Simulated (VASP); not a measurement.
HfO2, 6 atoms in the cell. The typed cell holds 6 atoms: a = 3.558 Å, b = 3.558 Å, c = 5.172 Å, α = 90.00°, β = 90.00°, γ = 90.00°. 

```yaml
Program: VASP 6.6.1
Task: single point
Functional: PBE
Potentials_or_basis: VASP PAW PBE potentials, release 64 (Hf_pv, O)
Cutoff: 520 eV
k_mesh: 8 × 8 × 6
Occupations: gaussian, width 0.05 eV
Spin: no spin polarisation
Dipole_correction: no
Further_INCAR_settings: ALGO = Normal; EDIFF = 1e-07; NBANDS = 31
```

Potentials or basis: VASP PAW PBE potentials, release 64 (Hf_pv, O).

Launch:

```console
$ cat potpaw_PBE.64/Hf_pv/POTCAR potpaw_PBE.64/O/POTCAR > POTCAR
$ mpirun -np 1 vasp_std > vasp.out
```

Hardware: 1 thread of Oxide Virtual Turin-like Processor, with other jobs on the host.

**Question.** Estimate the wall time of this run.

**Answer.** It took 7.2 min on 1 thread of Oxide Virtual Turin-like Processor, on a shared host, peak memory 0.38 GiB. Counts: scf iterations 15, k points 196.
